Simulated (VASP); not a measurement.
Ba2NF: single point with LDA

The system is Ba2NF.

```xyz
4
Lattice="2.0108 1.1609 6.1411 -2.0108 1.1609 6.1411 0.0000 -2.3219 6.1411" Properties=species:S:1:pos:R:3 pbc="T T T"
Ba    0.0000    0.0000   13.9582
Ba    0.0000    0.0000    4.4651
N     0.0000    0.0000    9.2116
F     0.0000    0.0000    0.0000
```

This cell differs from its parent crystal: strain +0.000 along x and y, -0.080 along z.

* Program: VASP 6.6.1
* Task: single point
* Functional: LDA
* Potentials or basis: VASP PAW LDA potentials, release 64 (Ba_sv, N_h, F_h)
* Cutoff: 1350 eV
* k mesh: 9 × 9 × 9
* Occupations: gaussian, width 0.05 eV
* Spin: no spin polarisation

```json
{
  "Pressure": "1.5 GPa",
  "Largest force": "0.720 eV/Å",
  "Band gap on the k mesh": "0.63 eV (least direct gap 0.66 eV)"
}
```

Forces in eV/Å, atoms in the order of the input:
```
Ba   0.000  0.000 -0.720
Ba   0.000  0.000  0.720
N    0.000  0.000  0.000
F    0.000  0.000  0.000
```

Stress tensor (GPa, compression positive):
```
0.08 0.00 0.00
0.00 0.08 0.00
0.00 0.00 4.33
```

Levels at points of the mesh, in eV from the valence-band top:
```tsv
k point	band 13	band 14	band 15	band 16	band 17	band 18	band 19	band 20
(0.00, 0.00, 0.00)	-5.52	-1.39	-0.81	-0.81	1.75	2.97	2.97	4.05
```

Run time: 21 min on 1 thread of Intel(R) Xeon(R) Platinum 8488C (Sapphire Rapids), with other jobs on the host, peak memory 1.2 GiB.

Caveat: the cell differs from its parent crystal (strain +0.000 along x and y, -0.080 along z); semilocal functionals underestimate gaps, and a narrow one can read as zero; spin-orbit coupling is left out, which moves the levels of the heavy elements. A k mesh can miss the band edges.
